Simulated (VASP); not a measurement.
## CoSi: single point with LDA

The system is CoSi.

```
Co Si
1.0
     4.43800    0.00000    0.00000
     0.00000    4.43800    0.00000
     0.00000    0.00000    4.43800
Co Si
4 4
Direct
  0.14000 0.14000 0.14000
  0.36000 0.86000 0.64000
  0.64000 0.36000 0.86000
  0.86000 0.64000 0.36000
  0.84300 0.84300 0.84300
  0.65700 0.15700 0.34300
  0.34300 0.65700 0.15700
  0.15700 0.34300 0.65700
```

```yaml
Program: VASP 6.6.1
Task: single point
Functional: LDA
Potentials_or_basis: VASP PAW LDA potentials, release 64 (Co, Si)
Cutoff: 600 eV
k_mesh: 6 × 6 × 6
Occupations: gaussian, width 0.1 eV
Spin: no spin polarisation
```

```json
{"Pressure": "-12.5 GPa", "Largest force": "0.162 eV/Å", "Band gap on the k mesh": "zero (bands 26 and 27 overlap by 0.21 eV)"}
```

Forces in eV/Å, atoms in the order of the input:
```
Co   0.094  0.094  0.094
Co  -0.094 -0.094  0.094
Co   0.094 -0.094 -0.094
Co  -0.094  0.094 -0.094
Si  -0.070 -0.070 -0.070
Si   0.070  0.070 -0.070
Si  -0.070  0.070  0.070
Si   0.070 -0.070  0.070
```

Levels at points of the mesh, in eV from the Fermi level:
```tsv
k point	band 24	band 25	band 26	band 27	band 28	band 29
(0.00, 0.00, 0.00)	-0.79	-0.04	-0.04	-0.04	2.45	2.45
(0.50, 0.00, 0.00)	-0.69	-0.50	-0.50	0.98	0.98	1.44
(0.50, 0.50, 0.00)	-1.03	-0.05	-0.05	0.54	0.54	1.97
(0.50, 0.50, 0.50)	-1.25	-0.24	-0.24	-0.24	-0.24	5.29
```

Wall time 85 s on 1 thread of Intel(R) Xeon(R) Processor (Emerald Rapids), with other jobs on the host, peak memory 0.22 GiB.

Caveat: the cell stands under tension. Spin polarisation is off, so any magnetic state and its effect on volume and gap are missing.
